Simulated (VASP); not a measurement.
# BeZnO2 (an interface model) in VASP: notebook

Runs on BeZnO2 (an interface model). Level: PBEsol. Tasks: single point.

Everything below comes from runs of VASP 6.6.1. Logs are shortened: lines on timing, memory, paths and dates and some standing lists are left out, and cuts for length are marked.

### Step 1. The cell of the first run

The cell holds layers of an interface, 4 atoms: a = 2.693 Å, b = 2.693 Å, c = 5.106 Å, α = 90.00°, β = 90.00°, γ = 120.00°.

### Step 2. Single point, PBEsol

INCAR reads:

```
ALGO     = Normal         # electronic algorithm
EDIFF    = 1E-6           # SCF threshold, eV
ENCUT    = 520            # plane-wave cutoff, eV
GGA      = PS             # functional
GGA_COMPAT= False        
ISIF     = 2              # what is computed and relaxed
ISMEAR   = -1             # smearing method
LASPH    = True           # aspherical terms in the spheres
LCHARG   = False          # write CHGCAR
LREAL    = False          # projectors in reciprocal space
LWAVE    = False          # write WAVECAR
NBANDS   = 21             # bands
NELM     = 120            # most SCF steps
PREC     = Accurate       # precision mode
SIGMA    = 0.05           # smearing width, eV
```

KPOINTS reads:

```
k-points
0
Gamma
  4 4 2
```

POSCAR reads:

```
BeZnO2
1.0
    2.6928480000      0.0000000000      0.0000000000
   -1.3464240000      2.3320740000      0.0000000000
    0.0000000000      0.0000000000      5.1061340000
Zn O Be
1 2 1
Direct
    0.6788660000      0.3387330000      0.5698370000
    0.3323380000      0.6532990000      0.4334290000
    0.6801750000      0.3489920000      0.0124320000
    0.3400300000      0.6761980000      0.1134040000
```

Potentials or basis: VASP PAW PBE potentials, release 64 (Zn, O, Be).

Launch:

```console
> cat potpaw_PBE.64/Zn/POTCAR potpaw_PBE.64/O/POTCAR potpaw_PBE.64/Be/POTCAR > POTCAR
> mpirun -np 1 vasp_std > vasp.out
```

OUTCAR:

```text
EDIFF = 1E-6
   ENCUT = 520
   GGA = PS
   ISIF = 2
   ISMEAR = -1
   LASPH = True
   LREAL = False
   NELM = 120
   PREC = Accurate

 ion  position               nearest neighbor table
   1  0.679  0.339  0.570-   2 1.68   2 1.69   2 1.74   3 2.26
   2  0.332  0.653  0.433-   4 1.63   1 1.68   1 1.69   1 1.74
   3  0.680  0.349  0.012-   4 1.62   4 1.64   4 1.65   1 2.26
   4  0.340  0.676  0.113-   3 1.62   2 1.63   3 1.64   3 1.65

  LATTYP: Found a hexagonal cell.
 ALAT       =     2.6928480000
 C/A-ratio  =     1.8961835202

  Lattice vectors:

 A1 = (   2.6928480000,   0.0000000000,   0.0000000000)
 A2 = (  -1.3464240000,   2.3320740000,   0.0000000000)
 A3 = (   0.0000000000,   0.0000000000,   5.1061340000)

Analysis of symmetry for initial positions (statically):
=====================================================================
 Subroutine PRICEL returns:
 Original cell was already a primitive cell.

 Routine SETGRP: Setting up the symmetry group for a
 hexagonal supercell.

 Subroutine GETGRP returns: Found  1 space group operations
 (whereof  1 operations were pure point group operations)
 out of a pool of 24 trial point group operations.

The static configuration has the point symmetry C_1 .

Analysis of symmetry for dynamics (positions and initial velocities):
=====================================================================
 Subroutine PRICEL returns:
 Original cell was already a primitive cell.

 Routine SETGRP: Setting up the symmetry group for a
 hexagonal supercell.

 Subroutine GETGRP returns: Found  1 space group operations
 (whereof  1 operations were pure point group operations)
 out of a pool of 24 trial point group operations.

The dynamic configuration has the point symmetry C_1 .

 Subroutine INISYM returns: Found  1 space group operations
 (whereof  1 operations are pure point group operations),
 and found     1 'primitive' translations

----------------------------------------------------------------------------------------

                                     Primitive cell

  volume of cell :      32.0661

  direct lattice vectors                    reciprocal lattice vectors
     2.692848000  0.000000000  0.000000000     0.371354046  0.214401430  0.000000000
    -1.346424000  2.332074000  0.000000000     0.000000000  0.428802860  0.000000000
     0.000000000  0.000000000  5.106134000     0.000000000  0.000000000  0.195842882

  length of vectors
     2.692848000  2.692847328  5.106134000     0.428802753  0.428802860  0.195842882

  position of ions in fractional coordinates (direct lattice)
     0.678866000  0.338733000  0.569837000
     0.332338000  0.653299000  0.433429000
     0.680175000  0.348992000  0.012432000
     0.340030000  0.676198000  0.113404000

  ion indices of the primitive-cell ions
   primitive index   ion index
                 1           1
                 2           2
                 3           3
                 4           4

----------------------------------------------------------------------------------------

 KPOINTS: k-points

Automatic generation of k-mesh.
 Grid dimensions read from file:
 generate k-points for:    4    4    2

 Generating k-lattice:

  Cartesian coordinates                     Fractional coordinates (reciprocal lattice)
     0.092838511  0.053600357  0.000000000     0.250000000 -0.000000000  0.000000000
     0.000000000  0.107200715  0.000000000     0.000000000  0.250000000  0.000000000
     0.000000000  0.000000000  0.097921441     0.000000000  0.000000000  0.500000000

  Length of vectors
     0.107200688  0.107200715  0.097921441

  Shift w.r.t. Gamma in fractional coordinates (k-lattice)
     0.000000000  0.000000000  0.000000000

 Subroutine IBZKPT returns following result:
 ===========================================

 Found     20 irreducible k-points:

 Following reciprocal coordinates:
            Coordinates               Weight
  0.000000  0.000000  0.000000      1.000000
  0.250000 -0.000000  0.000000      2.000000
  0.000000  0.250000  0.000000      2.000000
 -0.250000  0.250000  0.000000      2.000000
  0.500000 -0.000000  0.000000      1.000000
  0.000000  0.500000  0.000000      1.000000
[... 12 lines left out ...]
 -0.250000  0.500000  0.500000      2.000000
  0.500000  0.250000  0.500000      2.000000
   k-points           NKPTS =     20   k-points in BZ     NKDIM =     20   number of bands    NBANDS=     21
   number of dos      NEDOS =    301   number of ions     NIONS =      4
   total plane-waves  NPLWV =  16000
   dimension x,y,z NGX =    20 NGY =   20 NGZ =   40
   dimension x,y,z NGXF=    40 NGYF=   40 NGZF=   80
   ions per type =               1   2   1
   NGX,Y,Z   is equivalent  to a cutoff of  12.35, 12.35, 13.02 a.u.
   NGXF,Y,Z  is equivalent  to a cutoff of  24.69, 24.69, 26.05 a.u.
 SYSTEM =  unknown system
   PREC   = accura    normal or accurate (medium, high low for compatibility)
   ISTART =      0    job   : 0-new  1-cont  2-samecut
   ICHARG =      2    charge: 1-file 2-atom 10-const
   ISPIN  =      1    spin polarized calculation?
   LNONCOLLINEAR =      F non collinear calculations
   LSORBIT =      F    spin-orbit coupling
   LASPH  =      T    aspherical Exc in radial PAW
   ENCUT  =  520.0 eV  38.22 Ry    6.18 a.u.   5.01  5.01  9.49*2*pi/ulx,y,z
   NELM   =    120;   NELMIN=  2; NELMDL= -5     # of ELM steps
   EDIFF  = 0.1E-05   stopping-criterion for ELM
   LREAL  =      F    real-space projection
   EDIFFG = 0.1E-04   stopping-criterion for IOM
   NSW    =      0    number of steps for IOM
   IBRION =     -1    ionic relax: 0-MD 1-quasi-New 2-CG
   NFREE  =      0    steps in history (QN), initial steepest desc. (CG)
   ISIF   =      2    stress and relaxation
   ISYM   =      2    0-nonsym 1-usesym 2-fastsym
   POTIM  = 0.5000    time-step for ionic-motion
   TEBEG  =    0.0;   TEEND  =   0.0 temperature during run
   PSTRESS=    0.0 pullay stress
   NELECT =      26.0000    total number of electrons
   NUPDOWN=      -1.0000    fix difference up-down
   EMIN   =  10.00;   EMAX   =-10.00  energy-range for DOS
   EFERMI =   0.00;   METHOD = LEGACY
   ISMEAR =    -1;   SIGMA  =   0.05  broadening in eV -4-tet -1-fermi 0-gaus
   EFERMI_NEDOS =   21; number of points for ismear=-14 and -15
   IALGO  =     38    algorithm
   IMIX   =      4    mixing-type and parameters
     AMIX     =   0.40;   BMIX     =  1.00
     AMIX_MAG =   1.60;   BMIX_MAG =  1.00
  volume/ion in A,a.u.               =       8.02        54.10
  Fermi-wavevector in a.u.,A,eV,Ry     =   1.526572  2.884802 31.707297  2.330421
  Thomas-Fermi vector in A             =   2.634587
   LORBIT       =      0    0 simple, 1 ext, 2 COOP (PROOUT), +10 PAW based schemes
   GGA     = PS    functional components
   LHFCALC =     F    Hartree Fock is set to
   AEXX    =    0.0000 exact exchange contribution
   IVDW    =     0    specifies the selected vdW correction
   LEPSILON=     F    determine dielectric tensor
   LRPA    =     F    only Hartree local field effects (RPA)
 non-spin polarized calculation
  energy-cutoff  :      520.00
  volume of cell :       32.07
 maximum number of plane-waves:       876
   NGX =  9   NGY =  9   NGZ = 19

 number of electron      26.0000004 magnetization

 Free energy of the ion-electron system (eV)
  ---------------------------------------------------
  ext. energy  EPLUGINS =         0.00000000
  ---------------------------------------------------
  free energy    TOTEN  =       -21.92827411 eV

  energy without entropy =      -21.92827409  energy(sigma->0) =      -21.92827410

 E-fermi :   5.1780     XC(G=0): -12.1428

 val. band max:        4.3859964614   @ k =   0.0000   0.0000   0.0000
 cond. band min:       5.9538925032   @ k =   0.0000   0.0000   0.0000
 fundamental gap:      1.5678960418
 Fermi energy:         5.1779572421

 k-point     1 :       0.0000    0.0000    0.0000
  band No.  band energies     occupation
      1     -16.9992      2.00000
      2     -14.1786      2.00000
      3      -4.8995      2.00000
      4      -3.8532      2.00000
      5      -3.6997      2.00000
      6      -1.2993      2.00000
[... 13 lines left out ...]
     20      22.6318      0.00000
     21      23.0002      0.00000

 k-point     2 :       0.2500   -0.0000    0.0000
  band No.  band energies     occupation
      1     -16.3589      2.00000
      2     -13.7134      2.00000
      3      -4.4477      2.00000
      4      -3.8173      2.00000
      5      -3.3464      2.00000
      6      -1.5435      2.00000
[... 13 lines left out ...]
     20      19.8616      0.00000
     21      20.6432      0.00000

 k-point     3 :       0.0000    0.2500    0.0000
  band No.  band energies     occupation
      1     -16.3641      2.00000
      2     -13.7020      2.00000
      3      -4.5035      2.00000
      4      -3.7158      2.00000
      5      -3.5586      2.00000
      6      -1.5137      2.00000
[... 13 lines left out ...]
     20      19.5752      0.00000
     21      20.9075      0.00000

 k-point     4 :      -0.2500    0.2500    0.0000
  band No.  band energies     occupation
      1     -16.3591      2.00000
      2     -13.7093      2.00000
      3      -4.4509      2.00000
      4      -3.8052      2.00000
      5      -3.3976      2.00000
      6      -1.5364      2.00000
[... 13 lines left out ...]
     20      19.8804      0.00000
     21      20.5985      0.00000

 k-point     5 :       0.5000   -0.0000    0.0000
  band No.  band energies     occupation
      1     -15.6275      2.00000
      2     -13.1777      2.00000
      3      -4.7564      2.00000
      4      -3.0554      2.00000
      5      -2.6843      2.00000
      6      -2.0878      2.00000
[... 13 lines left out ...]
     20      20.0531      0.00000
     21      20.8166      0.00000
[... 286 lines left out ...]
     20      20.2403      0.00000
     21      21.5761      0.00000

 k-point    18 :       0.2500    0.2500    0.5000
  band No.  band energies     occupation
      1     -15.6459      2.00000
      2     -13.1573      2.00000
      3      -4.4755      2.00000
      4      -3.4257      2.00000
      5      -3.0455      2.00000
      6      -1.7676      2.00000
[... 13 lines left out ...]
     20      20.1419      0.00000
     21      20.9019      0.00000

 k-point    19 :      -0.2500    0.5000    0.5000
  band No.  band energies     occupation
      1     -15.6456      2.00000
      2     -13.1524      2.00000
      3      -4.4799      2.00000
      4      -3.4511      2.00000
      5      -3.0855      2.00000
      6      -1.7653      2.00000
[... 13 lines left out ...]
     20      20.0984      0.00000
     21      20.9789      0.00000

 k-point    20 :       0.5000    0.2500    0.5000
  band No.  band energies     occupation
      1     -15.6427      2.00000
      2     -13.1630      2.00000
      3      -4.4601      2.00000
      4      -3.3288      2.00000
      5      -2.9483      2.00000
      6      -1.7699      2.00000
[... 13 lines left out ...]
     20      20.4357      0.00000
     21      21.0064      0.00000

------------------------ aborting loop because EDIFF is reached ----------------------------------------

  FORCE on cell =-STRESS in cart. coord.  units (eV):
  Direction    XX          YY          ZZ          XY          YZ          ZX
  --------------------------------------------------------------------------------------
  -------------------------------------------------------------------------------------
  Total       17.4326132     14.2141226      2.0555999      0.4082469     -0.6817429     -0.2372012
  in kB      871.0171383    710.2058829    102.7076529     20.3979795    -34.0631512    -11.8517145
  external PRESSURE =     561.3102247 kB  Pullay stress =       0.0000000 kB

 VOLUME and BASIS-vectors are now :
 -----------------------------------------------------------------------------
  energy-cutoff  :      520.00
  volume of cell :       32.07
      direct lattice vectors                 reciprocal lattice vectors
     2.692848000  0.000000000  0.000000000     0.371354046  0.214401430  0.000000000
    -1.346424000  2.332074000  0.000000000     0.000000000  0.428802860  0.000000000
     0.000000000  0.000000000  5.106134000     0.000000000  0.000000000  0.195842882

 POSITION                                       TOTAL-FORCE (eV/Angst)
 -----------------------------------------------------------------------------------
      1.37200      0.78995      2.90966        -0.389563     -1.242651      6.783735
      0.01532      1.52354      2.21315         0.367008      1.383145     -4.991286
      1.36172      0.81388      0.06348        -0.107604     -0.212500     -0.579846
      0.00520      1.57694      0.57906         0.130160      0.072006     -1.212603
 -----------------------------------------------------------------------------------
    total drift:                               -0.000745     -0.000351     -0.000316

  FREE ENERGIE OF THE ION-ELECTRON SYSTEM (eV)
  ---------------------------------------------------
  free  energy   TOTEN  =       -21.9282741057 eV

  energy  without entropy=      -21.9282740864  energy(sigma->0) =      -21.92827410
```

Run time: 22 s. Hardware: 1 thread of Intel Xeon 8259CL, shared host; peak memory 0.15 GiB.

What came out:

```yaml
Free_energy: -21.9283 eV
Pressure: 56.1 GPa
Largest_force: 6.908 eV/Å
Band_gap_on_the_k_mesh: 1.57 eV, direct
```

Forces in eV/Å, atoms in the order of the input:
```
Zn  -0.390 -1.243  6.784
O    0.367  1.383 -4.991
O   -0.108 -0.212 -0.580
Be   0.130  0.072 -1.213
```

Caveat: the k points lie up to 0.67 Å⁻¹ apart; the PAW data sets were made with another functional, which shifts forces and pressure a little.

### Step 3. Single point, PBEsol

INCAR reads:

```
SYSTEM = BeZnO2
ALGO = Normal
EDIFF = 1E-6
ENCUT = 520
GGA = PS
GGA_COMPAT = .FALSE.
ISIF = 2
ISMEAR = -1
LASPH = .TRUE.
LCHARG = .FALSE.
LREAL = .FALSE.
LWAVE = .FALSE.
NBANDS = 21
NELM = 120
PREC = Accurate
SIGMA = 0.05
```

KPOINTS reads:

```
k-points
0
G
  4 4 2
  0 0 0
```

POSCAR is that of step 2.

Potentials or basis: VASP PAW PBE potentials, release 64 (Zn, O, Be).

Launch:

```console
> cat potpaw_PBE.64/Zn/POTCAR potpaw_PBE.64/O/POTCAR potpaw_PBE.64/Be/POTCAR > POTCAR
> mpirun -np 1 vasp_std > vasp.out
```

Run time: 23 s. Hardware: 1 thread of Intel Xeon 8259CL, shared host; peak memory 0.15 GiB.

It converged, with:

```yaml
Free_energy: -21.9283 eV
Pressure: 56.1 GPa
Largest_force: 6.908 eV/Å
Band_gap_on_the_k_mesh: 1.57 eV, direct
```

Forces on the atoms (eV/Å):
```
Zn  -0.390 -1.243  6.784
O    0.367  1.383 -4.991
O   -0.108 -0.212 -0.580
Be   0.130  0.072 -1.213
```

Stress tensor (GPa, compression positive):
```
87.10  2.04 -1.19
 2.04 71.02 -3.41
-1.19 -3.41 10.27
```

Levels at points of the mesh, in eV from the valence-band top:
| k point | band 10 | band 11 | band 12 | band 13 | band 14 | band 15 | band 16 | band 17 |
| --- | --- | --- | --- | --- | --- | --- | --- | --- |
| (0.00, 0.00, 0.00) | -1.59 | -1.46 | -0.10 | 0.00 | 1.57 | 9.02 | 9.83 | 13.38 |
| (0.50, 0.00, 0.00) | -3.70 | -3.16 | -2.98 | -1.63 | 6.62 | 7.41 | 8.32 | 12.29 |
| (0.00, 0.50, 0.00) | -3.62 | -3.19 | -2.75 | -1.42 | 6.22 | 7.43 | 8.38 | 12.51 |
| (0.50, 0.50, 0.00) | -3.66 | -3.18 | -2.95 | -1.58 | 6.61 | 7.40 | 8.31 | 12.27 |
| (0.00, 0.00, 0.50) | -1.64 | -1.51 | -0.16 | -0.08 | 3.54 | 7.18 | 11.16 | 12.68 |
| (0.50, 0.00, 0.50) | -3.57 | -2.89 | -2.21 | -1.91 | 5.52 | 6.28 | 10.49 | 12.30 |
| (0.00, 0.50, 0.50) | -3.40 | -2.96 | -2.24 | -1.67 | 5.58 | 6.28 | 10.45 | 12.24 |
| (0.50, 0.50, 0.50) | -3.52 | -2.93 | -2.20 | -1.84 | 5.52 | 6.26 | 10.48 | 12.29 |

Caveat: the k points lie up to 0.67 Å⁻¹ apart; the PAW data sets were made with another functional, which shifts forces and pressure a little.
